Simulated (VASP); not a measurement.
# LaAs (P1) in VASP: notebook

LaAs is run at these levels: LDA; tasks: single point.

Everything below comes from runs of VASP 6.6.1. Logs are shortened: lines on timing, memory, paths and dates and some standing lists are left out, and cuts for length are marked.

### Step 1. The cell of the first run

The typed cell holds 2 atoms: a = 4.270 Å, b = 4.357 Å, c = 4.390 Å, α = 61.87°, β = 59.83°, γ = 59.12°.

### Step 2. Single point, LDA

INCAR reads:

```
PREC = Accurate
ENCUT = 520
EDIFF = 1E-6
ISMEAR = -1
SIGMA = 0.1
LREAL = F
LASPH = T
NELM = 80
ALGO = Normal
ISIF = 2
LWAVE = F
LCHARG = F
GGA = CA
NBANDS = 15
```

KPOINTS reads:

```
Automatic mesh
0
Gamma
  6 6 6
```

POSCAR reads:

```
LaAs
1.0
    0.0609300000      3.0083500000      3.0295100000
    3.0377100000     -0.0333200000      3.1237600000
    3.0708700000      3.1357700000     -0.0664800000
La As
1 1
Direct
    0.4880000000      0.5057300000      0.5221300000
    0.0231162940      0.9874756649      0.9825483021
```

Potentials or basis: VASP PAW LDA potentials, release 64 (La, As).

Run with:

```
cat potpaw_LDA.64/La/POTCAR potpaw_LDA.64/As/POTCAR > POTCAR
mpirun -np 1 vasp_std > vasp.out
```

OUTCAR:

```text
PREC = Accurate
   ENCUT = 520
   EDIFF = 1E-6
   ISMEAR = -1
   LREAL = F
   LASPH = T
   NELM = 80
   ISIF = 2
   GGA = CA

 ion  position               nearest neighbor table
   1  0.488  0.506  0.522-   2 2.85   2 3.06   2 3.07   2 3.12   2 3.17   2 3.20
   2  0.023  0.987  0.983-   1 2.85   1 3.06   1 3.07   1 3.12   1 3.17   1 3.20

  Warning from LATTYP: Got some problem with cell dimensions!
  Tried to take original basis but could not verify dimensions!
  LATTYP: Found a triclinic cell.
 ALAT       =     4.3573694822
 B/A-ratio  =     0.9799198198
 C/A-ratio  =     1.0320154206
 COS(alpha) =     0.0067241888
 COS(beta)  =     0.5088361485
 COS(gamma) =     0.5132007318

  Lattice vectors:

 A1 = (   3.0377100000,  -0.0333200000,   3.1237600000)
 A2 = (   0.0609300000,   3.0083500000,   3.0295100000)
 A3 = (  -0.0331600000,  -3.1690900000,   3.1902400000)

Analysis of symmetry for initial positions (statically):
=====================================================================
 Subroutine PRICEL returns:
 Original cell was already a primitive cell.

 Routine SETGRP: Setting up the symmetry group for a
 triclinic supercell.

 Subroutine GETGRP returns: Found  1 space group operations
 (whereof  1 operations were pure point group operations)
 out of a pool of  2 trial point group operations.

The static configuration has the point symmetry C_1 .

Analysis of symmetry for dynamics (positions and initial velocities):
=====================================================================
 Subroutine PRICEL returns:
 Original cell was already a primitive cell.

 Routine SETGRP: Setting up the symmetry group for a
 triclinic supercell.

 Subroutine GETGRP returns: Found  1 space group operations
 (whereof  1 operations were pure point group operations)
 out of a pool of  2 trial point group operations.

The dynamic configuration has the point symmetry C_1 .

 Subroutine INISYM returns: Found  1 space group operations
 (whereof  1 operations are pure point group operations),
 and found     1 'primitive' translations

----------------------------------------------------------------------------------------

                                     Primitive cell

  volume of cell :      58.0367

  direct lattice vectors                    reciprocal lattice vectors
     0.060930000  3.008350000  3.029510000    -0.168741200  0.168765840  0.165893061
     3.037710000 -0.033320000  3.123760000     0.167132973 -0.160368980  0.155887456
     3.070870000  3.135770000 -0.066480000     0.163660427  0.155288746 -0.157495677

  length of vectors
     4.269872718  4.357369482  4.389500614     0.290647568  0.279199820  0.275143996

  position of ions in fractional coordinates (direct lattice)
     0.488000000  0.505730000  0.522130000
     0.023116294  0.987475665  0.982548302

  ion indices of the primitive-cell ions
   primitive index   ion index
                 1           1
                 2           2

----------------------------------------------------------------------------------------

 KPOINTS: Automatic mesh

Automatic generation of k-mesh.
 Grid dimensions read from file:
 generate k-points for:    6    6    6

 Generating k-lattice:

  Cartesian coordinates                     Fractional coordinates (reciprocal lattice)
    -0.028123533  0.028127640  0.027648843     0.166666667  0.000000000  0.000000000
     0.027855496 -0.026728163  0.025981243     0.000000000  0.166666667  0.000000000
     0.027276738  0.025881458 -0.026249280    -0.000000000 -0.000000000  0.166666667

  Length of vectors
     0.048441261  0.046533303  0.045857333

  Shift w.r.t. Gamma in fractional coordinates (k-lattice)
     0.000000000  0.000000000  0.000000000

 Subroutine IBZKPT returns following result:
 ===========================================

 Found    112 irreducible k-points:

 Following reciprocal coordinates:
            Coordinates               Weight
  0.000000  0.000000  0.000000      1.000000
  0.166667  0.000000 -0.000000      2.000000
  0.333333  0.000000 -0.000000      2.000000
  0.500000  0.000000 -0.000000      1.000000
  0.000000  0.166667  0.000000      2.000000
  0.166667  0.166667 -0.000000      2.000000
[... 16 lines left out ...]
  0.333333  0.000000  0.166667      2.000000
  0.500000  0.000000  0.166667      2.000000
 [... further k-points ...]
   k-points           NKPTS =    112   k-points in BZ     NKDIM =    112   number of bands    NBANDS=     15
   number of dos      NEDOS =    301   number of ions     NIONS =      2
   total plane-waves  NPLWV =  36864
   dimension x,y,z NGX =    32 NGY =   32 NGZ =   36
   dimension x,y,z NGXF=    64 NGYF=   64 NGZF=   72
   ions per type =               1   1
   NGX,Y,Z   is equivalent  to a cutoff of  12.46, 12.21, 13.63 a.u.
   NGXF,Y,Z  is equivalent  to a cutoff of  24.92, 24.42, 27.27 a.u.
 SYSTEM =  unknown system
   PREC   = accura    normal or accurate (medium, high low for compatibility)
   ISTART =      0    job   : 0-new  1-cont  2-samecut
   ICHARG =      2    charge: 1-file 2-atom 10-const
   ISPIN  =      1    spin polarized calculation?
   LNONCOLLINEAR =      F non collinear calculations
   LSORBIT =      F    spin-orbit coupling
   LASPH  =      T    aspherical Exc in radial PAW
   ENCUT  =  520.0 eV  38.22 Ry    6.18 a.u.   7.94  8.10  8.16*2*pi/ulx,y,z
   NELM   =     80;   NELMIN=  2; NELMDL= -5     # of ELM steps
   EDIFF  = 0.1E-05   stopping-criterion for ELM
   LREAL  =      F    real-space projection
   EDIFFG = 0.1E-04   stopping-criterion for IOM
   NSW    =      0    number of steps for IOM
   IBRION =     -1    ionic relax: 0-MD 1-quasi-New 2-CG
   NFREE  =      0    steps in history (QN), initial steepest desc. (CG)
   ISIF   =      2    stress and relaxation
   ISYM   =      2    0-nonsym 1-usesym 2-fastsym
   POTIM  = 0.5000    time-step for ionic-motion
   TEBEG  =    0.0;   TEEND  =   0.0 temperature during run
   PSTRESS=    0.0 pullay stress
   NELECT =      16.0000    total number of electrons
   NUPDOWN=      -1.0000    fix difference up-down
   EMIN   =  10.00;   EMAX   =-10.00  energy-range for DOS
   EFERMI =   0.00;   METHOD = LEGACY
   ISMEAR =    -1;   SIGMA  =   0.10  broadening in eV -4-tet -1-fermi 0-gaus
   EFERMI_NEDOS =   21; number of points for ismear=-14 and -15
   IALGO  =     38    algorithm
   IMIX   =      4    mixing-type and parameters
     AMIX     =   0.40;   BMIX     =  1.00
     AMIX_MAG =   1.60;   BMIX_MAG =  1.00
  volume/ion in A,a.u.               =      29.02       195.83
  Fermi-wavevector in a.u.,A,eV,Ry     =   1.065485  2.013475 15.446125  1.135258
  Thomas-Fermi vector in A             =   2.201038
   LORBIT       =      0    0 simple, 1 ext, 2 COOP (PROOUT), +10 PAW based schemes
   GGA     = CA    functional components
   LHFCALC =     F    Hartree Fock is set to
   AEXX    =    0.0000 exact exchange contribution
   IVDW    =     0    specifies the selected vdW correction
   LEPSILON=     F    determine dielectric tensor
   LRPA    =     F    only Hartree local field effects (RPA)
 non-spin polarized calculation
  energy-cutoff  :      520.00
  volume of cell :       58.04
 maximum number of plane-waves:      1580
   NGX = 15   NGY = 17   NGZ = 17

 number of electron      16.0000000 magnetization

 Free energy of the ion-electron system (eV)
  ---------------------------------------------------
  ext. energy  EPLUGINS =         0.00000000
  ---------------------------------------------------
  free energy    TOTEN  =       -13.94193061 eV

  energy without entropy =      -13.93383197  energy(sigma->0) =      -13.93788129

 E-fermi :   5.9915     XC(G=0):  -9.8623

 val. band max:        5.9716295156   @ k =   0.0000   0.0000   0.0000
 cond. band min:       6.0500621992   @ k =   0.0000   0.3333   0.3333
 fundamental gap:      0.0784326835
 Fermi energy:         5.9915163502

 k-point     1 :       0.0000    0.0000    0.0000
  band No.  band energies     occupation
      1     -26.0243      2.00000
      2      -9.6623      2.00000
      3      -9.6291      2.00000
      4      -9.5976      2.00000
      5      -3.9998      2.00000
      6       5.6973      1.89974
      7       5.8877      1.47701
      8       5.9716      1.09911
      9       7.3353      0.00000
     10       7.5042      0.00000
     11       7.8032      0.00000
     12       8.1381      0.00000
     13       8.3649      0.00000
     14       8.5007      0.00000
     15       8.6163      0.00000

 k-point     2 :       0.1667    0.0000   -0.0000
  band No.  band energies     occupation
      1     -26.0126      2.00000
      2      -9.7988      2.00000
      3      -9.6539      2.00000
      4      -9.6435      2.00000
      5      -3.6715      2.00000
      6       4.7905      1.99999
      7       5.0975      1.99974
      8       5.3270      1.99740
      9       7.4840      0.00000
     10       7.6088      0.00000
     11       7.7732      0.00000
     12       8.4510      0.00000
     13       8.4841      0.00000
     14       8.5325      0.00000
     15       8.6244      0.00000

 k-point     3 :       0.3333    0.0000   -0.0000
  band No.  band energies     occupation
      1     -25.9892      2.00000
      2     -10.1197      2.00000
      3      -9.6788      2.00000
      4      -9.6720      2.00000
      5      -3.0093      2.00000
      6       3.3469      2.00000
      7       4.2526      2.00000
      8       4.4315      2.00000
      9       7.7272      0.00000
     10       8.1202      0.00000
     11       8.1812      0.00000
     12       8.5269      0.00000
     13       8.5374      0.00000
     14       8.5922      0.00000
     15       8.6332      0.00000
[... 343 lines left out ...]
 k-point    23 :       0.3333    0.0000    0.1667
  band No.  band energies     occupation
      1     -25.9912      2.00000
      2     -10.0142      2.00000
      3      -9.7279      2.00000
      4      -9.6865      2.00000
      5      -3.2766      2.00000
      6       3.6130      2.00000
      7       4.7258      1.99999
      8       5.1060      1.99971
      9       6.9572      0.00013
     10       8.1977      0.00000
     11       8.2670      0.00000
     12       8.4790      0.00000
     13       8.5132      0.00000
     14       8.5605      0.00000
     15       8.6704      0.00000

 k-point    24 :       0.5000    0.0000    0.1667
  band No.  band energies     occupation
      1     -25.9758      2.00000
      2     -10.1894      2.00000
      3      -9.7499      2.00000
      4      -9.7175      2.00000
      5      -2.9153      2.00000
      6       3.1745      2.00000
      7       4.1853      2.00000
      8       4.4359      2.00000
      9       7.6924      0.00000
     10       8.2546      0.00000
     11       8.2940      0.00000
     12       8.5131      0.00000
     13       8.5208      0.00000
     14       8.5965      0.00000
     15       8.6342      0.00000

 [... further k-points ...]

------------------------ aborting loop because EDIFF is reached ----------------------------------------

  FORCE on cell =-STRESS in cart. coord.  units (eV):
  Direction    XX          YY          ZZ          XY          YZ          ZX
  --------------------------------------------------------------------------------------
  -------------------------------------------------------------------------------------
  Total        0.6247393     -1.2905323     -1.5210038     -0.3155151      0.5576614      0.0195338
  in kB       17.2467352    -35.6268111    -41.9892752     -8.7102018     15.3949637      0.5392568
  external PRESSURE =     -20.1231170 kB  Pullay stress =       0.0000000 kB

 VOLUME and BASIS-vectors are now :
 -----------------------------------------------------------------------------
  energy-cutoff  :      520.00
  volume of cell :       58.04
      direct lattice vectors                 reciprocal lattice vectors
     0.060930000  3.008350000  3.029510000    -0.168741200  0.168765840  0.165893061
     3.037710000 -0.033320000  3.123760000     0.167132973 -0.160368980  0.155887456
     3.070870000  3.135770000 -0.066480000     0.163660427  0.155288746 -0.157495677

 POSITION                                       TOTAL-FORCE (eV/Angst)
 -----------------------------------------------------------------------------------
      3.16939      3.08850      3.02347        -0.745029     -0.080416      0.092541
      6.01835      3.11768      3.08935         0.745029      0.080416     -0.092541
 -----------------------------------------------------------------------------------
    total drift:                               -0.000198     -0.000016      0.000012

  FREE ENERGIE OF THE ION-ELECTRON SYSTEM (eV)
  ---------------------------------------------------
  free  energy   TOTEN  =       -13.9419306118 eV

  energy  without entropy=      -13.9338319714  energy(sigma->0) =      -13.93788129
```

It took 65 s on 1 thread of Intel Xeon 8259CL, shared host; peak memory 0.26 GiB.

Results:

```yaml
Free_energy: -13.9419 eV
Pressure: -2.0 GPa
Largest_force: 0.755 eV/Å
Band_gap_on_the_k_mesh: zero (bands 8 and 9 overlap by 0.11 eV)
```

Forces on the atoms (eV/Å):
```
La  -0.745 -0.080  0.093
As   0.745  0.080 -0.093
```

Levels at points of the mesh, in eV from the Fermi level:
| k point | band 4 | band 5 | band 6 | band 7 | band 8 | band 9 | band 10 | band 11 | band 12 | band 13 |
| --- | --- | --- | --- | --- | --- | --- | --- | --- | --- | --- |
| (0.00, 0.00, 0.00) | -15.59 | -9.99 | -0.29 | -0.10 | -0.02 | 1.34 | 1.51 | 1.81 | 2.15 | 2.37 |
| (0.50, 0.00, 0.00) | -15.68 | -8.65 | -3.27 | -2.06 | -1.89 | 2.07 | 2.26 | 2.28 | 2.55 | 2.55 |
| (0.00, 0.50, 0.00) | -15.65 | -8.67 | -3.28 | -1.86 | -1.58 | 2.03 | 2.27 | 2.31 | 2.51 | 2.54 |
| (0.50, 0.50, 0.00) | -15.75 | -9.62 | -1.30 | -0.85 | -0.19 | 0.25 | 2.38 | 2.44 | 2.46 | 2.49 |
| (0.00, 0.00, 0.50) | -15.63 | -8.69 | -3.29 | -1.78 | -1.56 | 2.01 | 2.29 | 2.32 | 2.51 | 2.53 |
| (0.50, 0.00, 0.50) | -15.76 | -9.61 | -1.26 | -0.86 | -0.24 | 0.28 | 2.37 | 2.43 | 2.47 | 2.50 |
| (0.00, 0.50, 0.50) | -15.76 | -9.61 | -1.03 | -0.54 | -0.28 | -0.13 | 2.37 | 2.38 | 2.49 | 2.51 |
| (0.50, 0.50, 0.50) | -15.65 | -8.66 | -3.28 | -1.97 | -1.63 | 2.04 | 2.26 | 2.31 | 2.52 | 2.54 |

Caveat: the stress differs along the axes, from -4 to 2 GPa; semilocal functionals underestimate gaps, and a narrow one can read as zero; spin-orbit coupling is left out, which moves the levels of the heavy elements.

### Step 3. Single point, LDA

INCAR reads:

```
  PREC = Accurate
  ENCUT = 520
  EDIFF = 1E-6
  ISMEAR = -1
  SIGMA = 0.1
  LREAL = F
  LASPH = T
  NELM = 60
  ALGO = Normal
  ISIF = 2
  LWAVE = F
  LCHARG = F
  NBANDS = 15
```

KPOINTS reads:

```
regular mesh
0
Gamma
  6 6 6
```

POSCAR, as its differences from that of step 2:

```diff
@@ -9,2 +9,2 @@
     0.4880000000      0.5057300000      0.5221300000
-    0.0231162940      0.9874756649      0.9825483021
+    0.0205851760      0.9899826595      0.9850032085
```

Potentials or basis: VASP PAW LDA potentials, release 64 (La, As).

Run with:

```
cat potpaw_LDA.64/La/POTCAR potpaw_LDA.64/As/POTCAR > POTCAR
mpirun -np 1 vasp_std > vasp.out
```

Wall time 67 s (1 thread of Intel Xeon 8259CL, shared host); peak memory 0.26 GiB.

Results (log left out):

```
Free energy            : -13.9525 eV
Pressure               : -2.1 GPa
Largest force          : 0.674 eV/Å
Band gap on the k mesh : zero (bands 8 and 9 overlap by 0.13 eV)
```

Forces on the atoms (eV/Å):
```
La  -0.663 -0.079  0.093
As   0.663  0.079 -0.093
```

Stress tensor (GPa, compression positive):
```
 1.35 -0.88  0.04
-0.88 -3.53  1.54
 0.04  1.54 -4.17
```

Levels at points of the mesh, in eV from the Fermi level:
```tsv
k point	band 6	band 7	band 8	band 9	band 10	band 11
(0.00, 0.00, 0.00)	-0.27	-0.09	0.00	1.33	1.51	1.80
(0.50, 0.00, 0.00)	-3.27	-2.06	-1.89	2.07	2.26	2.28
(0.00, 0.50, 0.00)	-3.29	-1.87	-1.58	2.03	2.27	2.31
(0.50, 0.50, 0.00)	-1.30	-0.81	-0.19	0.21	2.38	2.44
(0.00, 0.00, 0.50)	-3.30	-1.79	-1.56	2.01	2.29	2.32
(0.50, 0.00, 0.50)	-1.26	-0.82	-0.24	0.23	2.37	2.43
(0.00, 0.50, 0.50)	-1.04	-0.54	-0.28	-0.13	2.37	2.38
(0.50, 0.50, 0.50)	-3.28	-1.97	-1.63	2.04	2.26	2.31
```

Caveat: the stress differs along the axes, from -4 to 1 GPa; semilocal functionals underestimate gaps, and a narrow one can read as zero; spin-orbit coupling is left out, which moves the levels of the heavy elements.

The gap in the log of VASP goes by the Fermi energy; the results here count the filled bands.